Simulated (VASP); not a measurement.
# TiO2 (I4_1/amd) in VASP: relaxation of cell and atoms with PBE

Aim: the relaxation of cell and atoms of TiO2 with PBE.

Everything below comes from runs of VASP 6.6.1. Logs are shortened: lines on timing, memory, paths and dates and some standing lists are left out, and cuts for length are marked.

### Step 1. The cell of the first run

Symmetry: I4_1/amd, No. 141, tetragonal system. Conventional cell: a = 3.904 Å, b = 3.904 Å, c = 10.421 Å, α = 90.00°, β = 90.00°, γ = 90.00°. Ti (site symmetry -4m2) has 6 O at 2.02 to 2.10 Å within 2.7 Å. O (site symmetry 2mm) has 3 Ti at 2.02 to 2.10 Å and 2 O at 2.52 Å within 2.7 Å.

### Step 2. Relaxation of cell and atoms, PBE

Contents of INCAR:

```
PREC = Accurate
ENCUT = 600
EDIFF = 1E-6
ISMEAR = 0
SIGMA = 0.1
LREAL = F
LASPH = T
NELM = 100
ALGO = Normal
ISIF = 3
LWAVE = F
LCHARG = F
GGA = PE
IBRION = 2
NSW = 80
EDIFFG = -0.05
```

Contents of KPOINTS:

```
Automatic mesh
0
Gamma
  8 8 8
```

Contents of POSCAR:

```
TiO2
1.0
   -1.9520294197      1.9520294197      5.2105188527
    1.9520294197     -1.9520294197      5.2105188527
    1.9520294197      1.9520294197     -5.2105188527
Ti O
2 4
Direct
    0.0000000000      0.0000000000      0.0000000000
    0.7500000000      0.2500000000      0.5000000000
    0.7988187037      0.7988187037      0.0000000000
    0.2011812963      0.2011812963      0.0000000000
    0.9511812963      0.4511812963      0.5000000000
    0.5488187037      0.0488187037      0.5000000000
```

Potentials or basis: VASP PAW PBE potentials, release 64 (Ti_sv, O).

Launch:

```bash
> cat potpaw_PBE.64/Ti_sv/POTCAR potpaw_PBE.64/O/POTCAR > POTCAR
> mpirun -np 1 vasp_std > vasp.out
```

OUTCAR:

```text
PREC = Accurate
   ENCUT = 600
   EDIFF = 1E-6
   ISMEAR = 0
   LREAL = F
   LASPH = T
   NELM = 100
   ISIF = 3
   GGA = PE
   IBRION = 2
   NSW = 80
   EDIFFG = -0.05

 ion  position               nearest neighbor table
   1  0.000  0.000  0.000-   6 2.02   5 2.02   6 2.02   5 2.02   4 2.10   3 2.10
   2  0.750  0.250  0.500-   3 2.02   4 2.02   3 2.02   4 2.02   5 2.10   6 2.10
   3  0.799  0.799  0.000-   2 2.02   2 2.02   1 2.10
   4  0.201  0.201  0.000-   2 2.02   2 2.02   1 2.10
   5  0.951  0.451  0.500-   1 2.02   1 2.02   2 2.10
   6  0.549  0.049  0.500-   1 2.02   1 2.02   2 2.10

  LATTYP: Found a body centered tetragonal cell.
 ALAT       =     3.9040588394
 C/A-ratio  =     2.6692829525

  Lattice vectors:

 A1 = (  -1.9520294197,   1.9520294197,   5.2105188527)
 A2 = (   1.9520294197,  -1.9520294197,   5.2105188527)
 A3 = (   1.9520294197,   1.9520294197,  -5.2105188527)

Analysis of symmetry for initial positions (statically):
=====================================================================
 Subroutine PRICEL returns:
 Original cell was already a primitive cell.

 Routine SETGRP: Setting up the symmetry group for a
 body centered tetragonal supercell.

 Subroutine GETGRP returns: Found 16 space group operations
 (whereof  8 operations were pure point group operations)
 out of a pool of 16 trial point group operations.

The static configuration has the point symmetry D_2d.
 The point group associated with its full space group is D_4h.

Analysis of symmetry for dynamics (positions and initial velocities):
=====================================================================
 Subroutine PRICEL returns:
 Original cell was already a primitive cell.

 Routine SETGRP: Setting up the symmetry group for a
 body centered tetragonal supercell.

 Subroutine GETGRP returns: Found 16 space group operations
 (whereof  8 operations were pure point group operations)
 out of a pool of 16 trial point group operations.

The dynamic configuration has the point symmetry D_2d.
 The point group associated with its full space group is D_4h.

 Subroutine INISYM returns: Found 16 space group operations
 (whereof  8 operations are pure point group operations),
 and found     1 'primitive' translations

----------------------------------------------------------------------------------------

                                     Primitive cell

  volume of cell :      79.4170

  direct lattice vectors                    reciprocal lattice vectors
    -1.952029420  1.952029420  5.210518853     0.000000000  0.256143680  0.095959733
     1.952029420 -1.952029420  5.210518853     0.256143680  0.000000000  0.095959733
[... 80 lines left out ...]
   ions per type =               2   4
   NGX,Y,Z   is equivalent  to a cutoff of  13.53, 13.53, 13.53 a.u.
   NGXF,Y,Z  is equivalent  to a cutoff of  27.07, 27.07, 27.07 a.u.
 SYSTEM =  unknown system
   PREC   = accura    normal or accurate (medium, high low for compatibility)
   ISTART =      0    job   : 0-new  1-cont  2-samecut
   ICHARG =      2    charge: 1-file 2-atom 10-const
   ISPIN  =      1    spin polarized calculation?
   LNONCOLLINEAR =      F non collinear calculations
   LSORBIT =      F    spin-orbit coupling
   LASPH  =      T    aspherical Exc in radial PAW
   ENCUT  =  600.0 eV  44.10 Ry    6.64 a.u.  11.78 11.78 11.78*2*pi/ulx,y,z
   NELM   =    100;   NELMIN=  2; NELMDL= -5     # of ELM steps
   EDIFF  = 0.1E-05   stopping-criterion for ELM
   LREAL  =      F    real-space projection
   EDIFFG = -.5E-01   stopping-criterion for IOM
   NSW    =     80    number of steps for IOM
   IBRION =      2    ionic relax: 0-MD 1-quasi-New 2-CG
   NFREE  =      1    steps in history (QN), initial steepest desc. (CG)
   ISIF   =      3    stress and relaxation
   ISYM   =      2    0-nonsym 1-usesym 2-fastsym
   POTIM  = 0.5000    time-step for ionic-motion
   TEBEG  =    0.0;   TEEND  =   0.0 temperature during run
   PSTRESS=    0.0 pullay stress
   NELECT =      48.0000    total number of electrons
   NUPDOWN=      -1.0000    fix difference up-down
   EMIN   =  10.00;   EMAX   =-10.00  energy-range for DOS
   EFERMI =   0.00;   METHOD = LEGACY
   ISMEAR =     0;   SIGMA  =   0.10  broadening in eV -4-tet -1-fermi 0-gaus
   EFERMI_NEDOS =   21; number of points for ismear=-14 and -15
   IALGO  =     38    algorithm
   IMIX   =      4    mixing-type and parameters
     AMIX     =   0.40;   BMIX     =  1.00
     AMIX_MAG =   1.60;   BMIX_MAG =  1.00
  volume/ion in A,a.u.               =      13.24        89.32
  Fermi-wavevector in a.u.,A,eV,Ry     =   1.384153  2.615669 26.067114  1.915879
  Thomas-Fermi vector in A             =   2.508684
   LORBIT       =      0    0 simple, 1 ext, 2 COOP (PROOUT), +10 PAW based schemes
   GGA     = PE    functional components
   LHFCALC =     F    Hartree Fock is set to
   AEXX    =    0.0000 exact exchange contribution
   IVDW    =     0    specifies the selected vdW correction
   LEPSILON=     F    determine dielectric tensor
   LRPA    =     F    only Hartree local field effects (RPA)
 conjugate gradient relaxation of ions
 non-spin polarized calculation
 Gauss-broadening in eV      SIGMA  =   0.10
  energy-cutoff  :      600.00
  volume of cell :       79.42
 maximum number of plane-waves:      2671
   NGX = 23   NGY = 23   NGZ = 23

--------------------------------------- Ionic step        1  -------------------------------------------

 number of electron      48.0000001 magnetization

 Free energy of the ion-electron system (eV)
  ---------------------------------------------------
  ext. energy  EPLUGINS =         0.00000000
  ---------------------------------------------------
  free energy    TOTEN  =       -53.32802306 eV

  energy without entropy =      -53.32802306  energy(sigma->0) =      -53.32802306

 E-fermi :   2.5462     XC(G=0):  -9.9485

 val. band max:        2.0475096593   @ k =  -0.3750   0.3750   0.0000
 cond. band min:       4.0405724017   @ k =   0.0000   0.0000   0.0000
 fundamental gap:      1.9930627424
 Fermi energy:         2.5462396679

 k-point     1 :       0.0000    0.0000    0.0000
  band No.  band energies     occupation
      1     -54.7766      2.00000
      2     -54.7526      2.00000
      3     -31.0699      2.00000
      4     -30.9272      2.00000
      5     -30.9272      2.00000
      6     -30.8957      2.00000
[... 1014 lines left out ...]
--------------------------------------- Ionic step        8  -------------------------------------------

 number of electron      47.9999997 magnetization

 Free energy of the ion-electron system (eV)
  ---------------------------------------------------
  ext. energy  EPLUGINS =         0.00000000
  ---------------------------------------------------
  free energy    TOTEN  =       -53.89845170 eV

  energy without entropy =      -53.89845170  energy(sigma->0) =      -53.89845170

 E-fermi :   3.6995     XC(G=0): -10.5816

 val. band max:        3.0945567437   @ k =  -0.3750   0.3750   0.0000
 cond. band min:       5.2296665757   @ k =   0.0000   0.0000   0.0000
 fundamental gap:      2.1351098319
 Fermi energy:         3.6995050584

 k-point     1 :       0.0000    0.0000    0.0000
  band No.  band energies     occupation
      1     -53.3407      2.00000
      2     -53.2898      2.00000
      3     -29.7682      2.00000
      4     -29.5501      2.00000
      5     -29.5501      2.00000
      6     -29.4888      2.00000
[... 768 lines left out ...]
  FREE ENERGIE OF THE ION-ELECTRON SYSTEM (eV)
  ---------------------------------------------------
  free  energy   TOTEN  =       -53.8984517037 eV

  energy  without entropy=      -53.8984517037  energy(sigma->0) =      -53.89845170

 reached required accuracy - stopping structural energy minimisation
```

OSZICAR:

```text
N       E                     dE             d eps       ncg     rms          rms(c)
DAV:   1     0.701521658199E+03    0.70152E+03   -0.26951E+04  3304   0.212E+03
DAV:   2     0.598541602310E+02   -0.64167E+03   -0.62186E+03  3568   0.587E+02
DAV:   3    -0.661385859866E+02   -0.12599E+03   -0.12323E+03  5108   0.221E+02
[... 87 lines left out ...]
DAV:   5    -0.538984353982E+02   -0.14704E-04   -0.11866E-03  4588   0.256E-01    0.854E-02
DAV:   6    -0.538984426717E+02   -0.72736E-05   -0.23817E-04  4620   0.155E-01    0.206E-02
DAV:   7    -0.538984499145E+02   -0.72427E-05   -0.18256E-05  3868   0.380E-02    0.740E-03
DAV:   8    -0.538984516033E+02   -0.16889E-05   -0.17183E-06  2172   0.136E-02    0.183E-03
DAV:   9    -0.538984517037E+02   -0.10036E-06   -0.56761E-07  1992   0.788E-03
   8 F= -.53898452E+02 E0= -.53898452E+02  d E =-.209589E-01
```

Wall time 29 min (1 thread of Intel Xeon Platinum 8375C at 2.90GHz (Ice Lake), shared host); peak memory 0.4 GiB.

Results:

```
Free energy                           : -53.8985 eV
Relaxed volume                        : 11.69 Å³/atom
Relaxed cell                          : a = 5.545 Å, b = 5.545 Å, c = 5.545 Å, α = 139.89°, β = 139.89°, γ = 58.02°
Space group after relaxing (to 0.1 Å) : I4_1/amd (No. 141)
Energy gained by relaxing             : 95.1 meV/atom
Ionic steps                           : 8
Pressure after relaxing               : 0.0 GPa
Largest force after relaxing          : 0.036 eV/Å
Band gap on the k mesh                : 2.14 eV (least direct gap 2.41 eV)
```

Forces in eV/Å, atoms in the order of the input:
```
Ti   0.000  0.000  0.000
Ti   0.000  0.000  0.000
O    0.000  0.000 -0.036
O    0.000  0.000  0.036
O    0.000  0.000  0.036
O    0.000  0.000 -0.036
```

Stress tensor (GPa, compression positive):
```
-0.13  0.00  0.00
 0.00 -0.13  0.00
 0.00  0.00  0.38
```

The path:
```csv
step,energy change (eV),largest force (eV/Å),pressure (GPa),volume (Å³)
1,0.0000,0.2172,-18.10,79.42
2,0.0961,1.2051,28.93,63.44
3,-0.5331,0.3280,-0.61,71.12
4,-0.5334,0.3420,-0.20,70.96
5,-0.5473,0.1297,-0.05,70.69
6,-0.5495,0.0124,0.07,70.54
7,-0.5597,0.0131,0.04,70.43
8,-0.5704,0.0363,0.04,70.12
```

Final structure:
```
Ti O
1.0
    -1.90140    1.90140    4.84903
     1.90140   -1.90140    4.84903
     1.90140    1.90140   -4.84903
Ti O
2 4
Cartesian
  0.0000 0.0000 0.0000
  0.0000 1.9014 2.4245
  0.0000 0.0000 7.6968
  0.0000 0.0000 2.0013
  0.0000 1.9014 4.4258
  0.0000 1.9014 0.4232
```

Caveat: the relaxation stopped at a loose force limit of 0.05 eV/Å, so its end isn't a converged minimum.
